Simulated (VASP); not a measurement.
Ba:

```
Ba
1.0
     4.29978    0.00000    0.00000
    -2.14989    3.72372    0.00000
     0.00000    0.00000    3.89970
Ba
1
Direct
  0.00000 0.00000 0.50000
```

The cell was generated, and may not be a known phase.

- Program: VASP 6.6.1
- Task: relaxation of cell and atoms
- Functional: PBE
- Potentials or basis: VASP PAW PBE potentials, release 64 (Ba_sv)
- Cutoff: 600 eV
- k mesh: 6 × 6 × 4
- Occupations: gaussian, width 0.1 eV
- Spin: no spin polarisation

At the start: pressure 0.2 GPa; volume 62.44 Å³/atom.

Where does the relaxation end?

Over 3 steps the energy falls by 3.8 meV/atom and the volume is 63.39 Å³/atom (+1.5 %); space group P6/mmm (No. 191, to 0.1 Å) before and after.

The path:
```csv
step,energy change (eV),largest force (eV/Å),pressure (GPa),volume (Å³)
1,0.0000,0.0000,0.19,62.44
2,-0.0035,0.0000,0.12,63.11
3,-0.0038,0.0000,0.06,63.39
```

Final structure:
```cif
data_structure
_symmetry_space_group_name_H-M 'P 1'
_symmetry_Int_Tables_number 1
_cell_length_a 4.2835
_cell_length_b 4.2835
_cell_length_c 3.9892
_cell_angle_alpha 90.000
_cell_angle_beta 90.000
_cell_angle_gamma 120.000
_cell_volume 63.39
loop_
_atom_site_label
_atom_site_type_symbol
_atom_site_fract_x
_atom_site_fract_y
_atom_site_fract_z
_atom_site_occupancy
Ba1 Ba 0.00000 0.00000 0.50000 1
```

Caveat: the k points lie up to 0.39 Å⁻¹ apart in the final cell.

Timing: the PBE cell relaxation behind this took 28 s (wall time) on one MPI rank of virtual AMD Turin. Launch command: `mpirun -np 1 vasp_std > vasp.out`. The host was shared with other jobs.
